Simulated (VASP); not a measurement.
# C (I4_1/amd) in VASP: notebook

The runs below take C through single point, with HSE06.

Everything below comes from runs of VASP 6.6.1. Logs are shortened: lines on timing, memory, paths and dates and some standing lists are left out, and cuts for length are marked.

## 1. The cell of the first run

It takes space group I4_1/amd (No. 141, tetragonal). The conventional cell has a = 2.543 Å, b = 2.543 Å, c = 3.553 Å, α = 90.00°, β = 90.00°, γ = 90.00°. Within 2.1 Å of C (site symmetry -4m2) lie 4 C at 1.55 Å.

## 2. Single point, HSE06 (epitaxial xy strain +1.0%)

The input, POSCAR:

```
C
1.0
    0.0000000000      1.7979253840      1.7763848549
    1.7979253840      0.0000000000      1.7763848549
    1.7979253840      1.7979253840      0.0000000000
C
2
Direct
    0.0000000000      0.0000000000      0.0000000000
    0.2500000000      0.2500000000      0.2500000000
```

The input, INCAR.step1:

```
PREC = Accurate
ENCUT = 520
EDIFF = 1E-5
ISMEAR = 0
SIGMA = 0.01
LREAL = F
LASPH = T
NELM = 100
ALGO = Normal
ISIF = 2
LWAVE = T
LCHARG = F
NBANDS = 11
GGA = PE
```

The input, INCAR.step2:

```
PREC = Accurate
ENCUT = 520
EDIFF = 1E-6
ISMEAR = 0
SIGMA = 0.01
LREAL = F
LASPH = T
NELM = 100
ALGO = Normal
ISIF = 2
LWAVE = F
LCHARG = F
GGA = PE
LHFCALC = T
HFSCREEN = 0.2079
PRECFOCK = Normal
NBANDS = 11
ISTART = 1
```

The input, KPOINTS:

```
regular mesh
0
Gamma
  8 8 8
```

Potentials or basis: VASP PAW PBE potentials, release 64 (C).

Launch:

```
$ cat potpaw_PBE.64/C/POTCAR > POTCAR
$ cp INCAR.step1 INCAR
$ mpirun -np 1 vasp_std > vasp.out
$ cp INCAR.step2 INCAR
$ mpirun -np 1 vasp_std > vasp.out
```

OUTCAR:

```text
PREC = Accurate
   ENCUT = 520
   EDIFF = 1E-6
   ISMEAR = 0
   LREAL = F
   LASPH = T
   NELM = 100
   ISIF = 2
   GGA = PE
   LHFCALC = T
   HFSCREEN = 0.2079
   PRECFOCK = Normal
   ISTART = 1

 ion  position               nearest neighbor table
   1  0.000  0.000  0.000-   2 1.55   2 1.55   2 1.55   2 1.55
   2  0.250  0.250  0.250-   1 1.55   1 1.55   1 1.55   1 1.55

  LATTYP: Found a body centered tetragonal cell.
 ALAT       =     2.5426504622
 C/A-ratio  =     1.3972701961

  Lattice vectors:

 A1 = (   0.0000000000,  -1.7979253840,  -1.7763848549)
 A2 = (   0.0000000000,   1.7979253840,  -1.7763848549)
 A3 = (   1.7979253840,   0.0000000000,   1.7763848549)

Analysis of symmetry for initial positions (statically):
=====================================================================
 Subroutine PRICEL returns:
 Original cell was already a primitive cell.

 Routine SETGRP: Setting up the symmetry group for a
 body centered tetragonal supercell.

 Subroutine GETGRP returns: Found 16 space group operations
 (whereof  8 operations were pure point group operations)
 out of a pool of 16 trial point group operations.

The static configuration has the point symmetry D_2d.
 The point group associated with its full space group is D_4h.

Analysis of symmetry for dynamics (positions and initial velocities):
=====================================================================
 Subroutine PRICEL returns:
 Original cell was already a primitive cell.

 Routine SETGRP: Setting up the symmetry group for a
 body centered tetragonal supercell.

 Subroutine GETGRP returns: Found 16 space group operations
 (whereof  8 operations were pure point group operations)
 out of a pool of 16 trial point group operations.

The dynamic configuration has the point symmetry D_2d.
 The point group associated with its full space group is D_4h.

 Subroutine INISYM returns: Found 16 space group operations
 (whereof  8 operations are pure point group operations),
 and found     1 'primitive' translations

----------------------------------------------------------------------------------------

                                     Primitive cell

  volume of cell :      11.4845

  direct lattice vectors                    reciprocal lattice vectors
     0.000000000  1.797925384  1.776384855    -0.278098304  0.278098304  0.281470538
     1.797925384  0.000000000  1.776384855     0.278098304 -0.278098304  0.281470538
     1.797925384  1.797925384  0.000000000     0.278098304  0.278098304 -0.281470538

  length of vectors
     2.527464904  2.527464904  2.542650462     0.483635190  0.483635190  0.483635190

  position of ions in fractional coordinates (direct lattice)
     0.000000000  0.000000000  0.000000000
     0.250000000  0.250000000  0.250000000

  ion indices of the primitive-cell ions
   primitive index   ion index
                 1           1
                 2           2

----------------------------------------------------------------------------------------

 KPOINTS: regular mesh

Automatic generation of k-mesh.
 Grid dimensions read from file:
 generate k-points for:    8    8    8

 Generating k-lattice:

  Cartesian coordinates                     Fractional coordinates (reciprocal lattice)
    -0.034762288  0.034762288  0.035183817     0.125000000  0.000000000  0.000000000
     0.034762288 -0.034762288  0.035183817     0.000000000  0.125000000  0.000000000
     0.034762288  0.034762288 -0.035183817    -0.000000000 -0.000000000  0.125000000

  Length of vectors
     0.060454399  0.060454399  0.060454399

  Shift w.r.t. Gamma in fractional coordinates (k-lattice)
     0.000000000  0.000000000  0.000000000

 Subroutine IBZKPT returns following result:
 ===========================================

 Found     59 irreducible k-points:

 Following reciprocal coordinates:
            Coordinates               Weight
  0.000000  0.000000  0.000000      1.000000
  0.125000  0.000000  0.000000      8.000000
  0.250000  0.000000  0.000000      8.000000
  0.375000  0.000000  0.000000      8.000000
  0.500000  0.000000  0.000000      4.000000
  0.125000  0.125000  0.000000      2.000000
[... 16 lines left out ...]
  0.250000  0.000000  0.125000     16.000000
  0.375000  0.000000  0.125000     16.000000
 [... further k-points ...]
   k-points           NKPTS =     59   k-points in BZ     NKDIM =    512   number of bands    NBANDS=     11
   number of dos      NEDOS =    301   number of ions     NIONS =      2
   total plane-waves  NPLWV =   8000
   dimension x,y,z NGX =    20 NGY =   20 NGZ =   20
   dimension x,y,z NGXF=    40 NGYF=   40 NGZF=   40
   ions per type =               2
   NGX,Y,Z   is equivalent  to a cutoff of  13.16, 13.16, 13.08 a.u.
   NGXF,Y,Z  is equivalent  to a cutoff of  26.31, 26.31, 26.15 a.u.
 SYSTEM =  unknown system
   PREC   = accura    normal or accurate (medium, high low for compatibility)
   ISTART =      1    job   : 0-new  1-cont  2-samecut
   ICHARG =      0    charge: 1-file 2-atom 10-const
   ISPIN  =      1    spin polarized calculation?
   LNONCOLLINEAR =      F non collinear calculations
   LSORBIT =      F    spin-orbit coupling
   LASPH  =      T    aspherical Exc in radial PAW
   ENCUT  =  520.0 eV  38.22 Ry    6.18 a.u.   4.70  4.70  4.73*2*pi/ulx,y,z
   NELM   =    100;   NELMIN=  2; NELMDL=  0     # of ELM steps
   EDIFF  = 0.1E-05   stopping-criterion for ELM
   LREAL  =      F    real-space projection
   EDIFFG = 0.1E-04   stopping-criterion for IOM
   NSW    =      0    number of steps for IOM
   IBRION =     -1    ionic relax: 0-MD 1-quasi-New 2-CG
   NFREE  =      0    steps in history (QN), initial steepest desc. (CG)
   ISIF   =      2    stress and relaxation
   ISYM   =      3    0-nonsym 1-usesym 2-fastsym
   POTIM  = 0.5000    time-step for ionic-motion
   TEBEG  =    0.0;   TEEND  =   0.0 temperature during run
   PSTRESS=    0.0 pullay stress
   NELECT =       8.0000    total number of electrons
   NUPDOWN=      -1.0000    fix difference up-down
   EMIN   =  10.00;   EMAX   =-10.00  energy-range for DOS
   EFERMI =   0.00;   METHOD = LEGACY
   ISMEAR =     0;   SIGMA  =   0.01  broadening in eV -4-tet -1-fermi 0-gaus
   EFERMI_NEDOS =   21; number of points for ismear=-14 and -15
   IALGO  =     38    algorithm
   IMIX   =      1    mixing-type and parameters
     AMIX     =   0.40;   BMIX     =  1.00
     AMIX_MAG =   1.60;   BMIX_MAG =  1.00
  volume/ion in A,a.u.               =       5.74        38.75
  Fermi-wavevector in a.u.,A,eV,Ry     =   1.451225  2.742417 28.654597  2.106053
  Thomas-Fermi vector in A             =   2.568746
   LORBIT       =      0    0 simple, 1 ext, 2 COOP (PROOUT), +10 PAW based schemes
   GGA     = PE    functional components
   LHFCALC =     T    Hartree Fock is set to
   PRECFOCK=normal    Normal, Fast or Accurate (Low or Medium for compatibility)
   ENCUT4O =  -1.0   cutoff for four orbital integrals eV
   NKREDX  =     1    reduce k-point grid by
   NKREDY  =     1    reduce k-point grid by
   NKREDZ  =     1    reduce k-point grid by
   AEXX    =    0.2500 exact exchange contribution
   HFSCREEN=    0.2079 screening length (either q_TF or 0.3 A-1)
   HFSCREENC=   0.2079 screening length for correlation (either q_TF or 0.3 A-1)
   ENCUTFOCK=  -1.0 apply spherical cutoff to Coloumb kernel
   IVDW    =     0    specifies the selected vdW correction
   LEPSILON=     F    determine dielectric tensor
   LRPA    =     F    only Hartree local field effects (RPA)
 non-spin polarized calculation
 Gauss-broadening in eV      SIGMA  =   0.01
  energy-cutoff  :      520.00
  volume of cell :       11.48
 maximum number of plane-waves:       323
  NGX = 16; NGY = 16; NGZ = 16

 number of electron       8.0000000 magnetization

 Free energy of the ion-electron system (eV)
  ---------------------------------------------------
  ext. energy  EPLUGINS =         0.00000000
  ---------------------------------------------------
  free energy    TOTEN  =       -21.03667799 eV

  energy without entropy =      -21.03667799  energy(sigma->0) =      -21.03667799

 E-fermi :   9.2178     XC(G=0): -10.7763

 val. band max:        9.0619629221   @ k =   0.0000   0.0000   0.0000
 cond. band min:      13.9881252234   @ k =   0.3750   0.3750   0.0000
 fundamental gap:      4.9261623012
 Fermi energy:         9.2178454000

 k-point     1 :       0.0000    0.0000    0.0000
  band No.  band energies     occupation
      1     -14.4250      2.00000
      2       8.8753      2.00000
      3       8.8753      2.00000
      4       9.0620      2.00000
      5      15.7697      0.00000
      6      15.9229      0.00000
      7      15.9229      0.00000
      8      23.9001      0.00000
      9      29.6164      0.00000
     10      36.7707      0.00000
     11      37.3881      0.00000

 k-point     2 :       0.1250    0.0000    0.0000
  band No.  band energies     occupation
      1     -13.9611      2.00000
      2       6.3520      2.00000
      3       8.1830      2.00000
      4       8.3252      2.00000
      5      16.7118      0.00000
      6      16.8228      0.00000
      7      17.1888      0.00000
      8      24.3241      0.00000
      9      30.3546      0.00000
     10      33.7370      0.00000
     11      34.1169      0.00000

 k-point     3 :       0.2500    0.0000    0.0000
  band No.  band energies     occupation
      1     -12.5838      2.00000
      2       1.7857      2.00000
      3       6.9809      2.00000
      4       7.1581      2.00000
      5      18.1218      0.00000
      6      18.2228      0.00000
      7      18.5210      0.00000
      8      25.3835      0.00000
      9      31.2189      0.00000
     10      32.7656      0.00000
     11      32.9647      0.00000

 k-point     4 :       0.3750    0.0000    0.0000
  band No.  band energies     occupation
      1     -10.3702      2.00000
      2      -2.6648      2.00000
      3       6.1036      2.00000
      4       6.3142      2.00000
      5      18.6997      0.00000
      6      18.7924      0.00000
      7      19.1359      0.00000
      8      26.2399      0.00000
      9      31.7757      0.00000
     10      34.6213      0.00000
     11      34.6323      0.00000

 k-point     5 :       0.5000    0.0000    0.0000
  band No.  band energies     occupation
      1      -8.2820      2.00000
      2      -5.5355      2.00000
      3       5.7961      2.00000
      4       6.0197      2.00000
      5      18.7875      0.00000
      6      18.8403      0.00000
      7      19.2721      0.00000
      8      26.4359      0.00000
      9      32.6518      0.00000
     10      35.0052      0.00000
     11      36.6741      0.00000
[... 211 lines left out ...]
 k-point    21 :       0.5000    0.5000    0.0000
  band No.  band energies     occupation
      1      -4.9130      2.00000
      2      -4.9130      2.00000
      3       2.0236      2.00000
      4       2.0236      2.00000
      5      14.6260      0.00000
      6      14.6260      0.00000
      7      27.9987      0.00000
      8      27.9987      0.00000
      9      34.3430      0.00000
     10      34.3430      0.00000
     11      42.8888      0.00000

 k-point    22 :       0.1250    0.0000    0.1250
  band No.  band energies     occupation
      1     -13.8115      2.00000
      2       7.0950      2.00000
      3       7.2187      2.00000
      4       7.4009      2.00000
      5      15.4625      0.00000
      6      18.0684      0.00000
      7      18.3149      0.00000
      8      23.9088      0.00000
      9      30.6626      0.00000
     10      30.9654      0.00000
     11      37.9576      0.00000

 k-point    23 :       0.2500    0.0000    0.1250
  band No.  band energies     occupation
      1     -12.7434      2.00000
      2       3.4305      2.00000
      3       5.9096      2.00000
      4       6.6895      2.00000
      5      16.1544      0.00000
      6      19.6912      0.00000
      7      20.0409      0.00000
      8      23.3999      0.00000
      9      30.6069      0.00000
     10      31.7171      0.00000
     11      36.4241      0.00000

 k-point    24 :       0.3750    0.0000    0.1250
  band No.  band energies     occupation
      1     -10.8031      2.00000
      2      -0.9602      2.00000
      3       5.1836      2.00000
      4       5.4256      2.00000
      5      17.3747      0.00000
      6      20.3661      0.00000
      7      20.7793      0.00000
      8      24.1245      0.00000
      9      31.7805      0.00000
     10      32.5398      0.00000
     11      36.9022      0.00000

 [... further k-points ...]

------------------------ aborting loop because EDIFF is reached ----------------------------------------

  FORCE on cell =-STRESS in cart. coord.  units (eV):
  Direction    XX          YY          ZZ          XY          YZ          ZX
  --------------------------------------------------------------------------------------
  -------------------------------------------------------------------------------------
  Total       -1.1831281     -1.1831281     -0.3577887      0.0000000      0.0000000      0.0000000
  in kB     -165.0562524   -165.0562524    -49.9145161      0.0000000      0.0000000      0.0000000
  external PRESSURE =    -126.6756736 kB  Pullay stress =       0.0000000 kB

 VOLUME and BASIS-vectors are now :
 -----------------------------------------------------------------------------
  energy-cutoff  :      520.00
  volume of cell :       11.48
      direct lattice vectors                 reciprocal lattice vectors
     0.000000000  1.797925384  1.776384855    -0.278098304  0.278098304  0.281470538
     1.797925384  0.000000000  1.776384855     0.278098304 -0.278098304  0.281470538
     1.797925384  1.797925384  0.000000000     0.278098304  0.278098304 -0.281470538

 POSITION                                       TOTAL-FORCE (eV/Angst)
 -----------------------------------------------------------------------------------
      0.00000      0.00000      0.00000        -0.000000     -0.000000     -0.000000
      0.89896      0.89896      0.88819         0.000000      0.000000      0.000000
 -----------------------------------------------------------------------------------
    total drift:                                0.000000      0.000000     -0.000000

  FREE ENERGIE OF THE ION-ELECTRON SYSTEM (eV)
  ---------------------------------------------------
  free  energy   TOTEN  =       -21.0366779866 eV

  energy  without entropy=      -21.0366779866  energy(sigma->0) =      -21.03667799
```

Wall time 13 min (1 thread of AMD EPYC 9R45 (Zen 5), shared host); peak memory 0.19 GiB.

What came out:

| Quantity | Value |
| --- | --- |
| Free energy | -21.0367 eV |
| Pressure | -12.7 GPa |
| Band gap on the k mesh | 4.93 eV (least direct gap 6.71 eV) |

Levels at points of the mesh, in eV from the valence-band top:
```csv
k point,band 2,band 3,band 4,band 5,band 6,band 7
"(0.00, 0.00, 0.00)",-0.19,-0.19,0.00,6.71,6.86,6.86
"(0.50, 0.00, 0.00)",-14.60,-3.27,-3.04,9.73,9.78,10.21
"(0.50, 0.50, 0.00)",-13.97,-7.04,-7.04,5.56,5.56,18.94
"(0.50, 0.00, 0.50)",-14.17,-6.85,-6.85,5.85,5.85,18.87
```

Caveat: the cell differs from its parent crystal (epitaxial xy strain +1.0%); the stress differs along the axes, from -17 to -5 GPa; the PAW data sets were made with another functional, which shifts forces and pressure a little. A k mesh can miss the band edges.

## 3. Single point, HSE06 (epitaxial xy strain +2.0%)

The input, POSCAR:

```
C
1.0
    0.0000000000      1.8157266254      1.7726397714
    1.8157266254      0.0000000000      1.7726397714
    1.8157266254      1.8157266254      0.0000000000
C
2
Direct
    0.0000000000      0.0000000000      0.0000000000
    0.2500000000      0.2500000000      0.2500000000
```

The input, INCAR.step1:

```
PREC = Accurate ; ENCUT = 520
EDIFF = 1E-5 ; ISMEAR = 0
SIGMA = 0.01 ; LREAL = F
LASPH = T ; NELM = 60
ALGO = Normal ; ISIF = 2
LWAVE = T ; LCHARG = F
GGA = PE ; NBANDS = 11
```

The input, INCAR.step2:

```
PREC = Accurate ; ENCUT = 520
EDIFF = 1E-7 ; ISMEAR = 0
SIGMA = 0.01 ; LREAL = F
LASPH = T ; NELM = 60
ALGO = Normal ; ISIF = 2
LWAVE = F ; LCHARG = F
GGA = PE ; LHFCALC = T
HFSCREEN = 0.2079 ; PRECFOCK = Normal
ISTART = 1 ; NBANDS = 11
```

The input, KPOINTS:

```
Automatic mesh
0
Gamma
  8 8 8
```

Potentials or basis: VASP PAW PBE potentials, release 64 (C).

Launch:

```
$ cat potpaw_PBE.64/C/POTCAR > POTCAR
$ cp INCAR.step1 INCAR
$ mpirun -np 1 vasp_std > vasp.out
$ cp INCAR.step2 INCAR
$ mpirun -np 1 vasp_std > vasp.out
```

It took 16 min on 1 thread of AMD EPYC 9R45 (Zen 5), shared host; peak memory 0.19 GiB.

It converged, with:

```
Free energy            : -21.0065 eV
Pressure               : -19.9 GPa
Band gap on the k mesh : 4.58 eV (least direct gap 6.44 eV)
```

Stress tensor (GPa, compression positive):
```
-27.29   0.00   0.00
  0.00 -27.29   0.00
  0.00   0.00  -5.06
```

Levels at points of the mesh, in eV from the valence-band top:
```csv
k point,band 2,band 3,band 4,band 5,band 6,band 7
"(0.00, 0.00, 0.00)",-0.36,-0.36,0.00,6.44,6.74,6.74
"(0.50, 0.00, 0.00)",-14.51,-3.44,-3.01,9.26,9.53,10.17
"(0.50, 0.50, 0.00)",-13.84,-7.16,-7.16,5.22,5.22,18.58
"(0.50, 0.00, 0.50)",-14.22,-6.80,-6.80,5.79,5.79,18.43
```

Caveat: the cell differs from its parent crystal (epitaxial xy strain +2.0%); the stress differs along the axes, from -27 to -5 GPa; the PAW data sets were made with another functional, which shifts forces and pressure a little. A k mesh can miss the band edges.

(Continued in part 2 of 2.)
